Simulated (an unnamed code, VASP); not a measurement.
## Ag in VASP and in the unnamed code

Contents of INCAR:

```
PREC = Accurate ; ENCUT = 520
EDIFF = 1E-7 ; ISMEAR = 0
SIGMA = 0.1 ; LREAL = False
LASPH = True ; NELM = 60
ALGO = Normal ; ISIF = 2
LWAVE = False ; LCHARG = True
LDIPOL = True ; IDIPOL = 3
DIPOL = 0.5 0.5 0.500 ; GGA = PS
LELF = True ; LVHAR = True
LVACPOTAV = True ; NBANDS = 36
```

The input KPOINTS:

```
Automatic mesh
0
Gamma
  12 12 1
```

Contents of POSCAR:

```
Ag
1.0
    2.8687411794      0.0000000000      0.0000000000
   -1.4343705897      2.4844027382      0.0000000000
    0.0000000000      0.0000000000     24.3576542219
Ag
5
Direct
    0.0000000000      0.0000000000      0.3079114241
    0.6666666667      0.3333333333      0.4038969264
    0.3333333333      0.6666666667      0.4998824287
    0.6666666667      0.3333333333      0.5961030736
    0.3333333333      0.6666666667      0.6920885759
```

Input for the unnamed code:

```yaml
crystal:
  lattice:
    - [2.8687411794, 0.0, 0.0]
    - [-1.4343705897, 2.4844027382, 0.0]
    - [0.0, 0.0, 24.3576542219]
  atoms:
    - { symbol: Ag, position: [0.0, 0.0, 0.3079114241] }
    - { symbol: Ag, position: [0.6666666667, 0.3333333333, 0.4038969264] }
    - { symbol: Ag, position: [0.3333333333, 0.6666666667, 0.4998824287] }
    - { symbol: Ag, position: [0.6666666667, 0.3333333333, 0.5961030736] }
    - { symbol: Ag, position: [0.3333333333, 0.6666666667, 0.6920885759] }
basis:
  ecutwfc: 420
kpoints:
  mp_grid: { grid: [12, 12, 1] }
hamiltonian:
  xc: pbesol
scf:
  occupations: { method: gaussian, width: 0.1 }
output:
  forces: true
  stress: true
  eigenvalues: true
efield:
  axis: 3
  dipole_correction: true
  ramp_width: 0.04
```

Alike in both runs: task single point; functional PBEsol; k mesh 12 × 12 × 1; occupations gaussian, width 0.1 eV; no spin polarisation.

```csv
,VASP,unnamed code
version,VASP 6.6.1,unnamed code
potentials or method,"VASP PAW PBE potentials, release 64 (Ag)","scalar-relativistic, plane waves, PAW"
plane-wave cutoff (eV),520,420
valence electrons in the cell,55,95
```

|  | VASP | unnamed code | unnamed code less VASP |
| --- | --- | --- | --- |
| gap on the k mesh at the Fermi level (eV) | none | none | - |
| rms of the force components (eV/Å) | 0.026 | 0.026 | -0.0001 |
| work function, face that differs most (eV) | 4.58 | 4.59 | +0.005 |

VASP's potentials were made for PBE, not for PBEsol. Atom by atom the forces differ by 0.002 eV/Å (rms over components). A gap of «none» marks a metal or a gap that the smearing closes. With one functional, cell and mesh, what is left measures potentials, basis and numerics. VASP's potentials hold 55 valence electrons a cell and the unnamed code's 95, so a difference there can come from the potentials and not from the codes.

Time and hardware:

- unnamed code: 18 s of wall time on 1 thread of an Arm Neoverse V1, started by `dft run input.yaml --threads 1 --pin off --max-ram 2560MiB --backend cpu --events-out ev --progress --plain --runs-dir out`.

Each run was timed once on a host shared with other jobs, which can slow it. A time includes anything else that the run computed. The unnamed code was a development build.
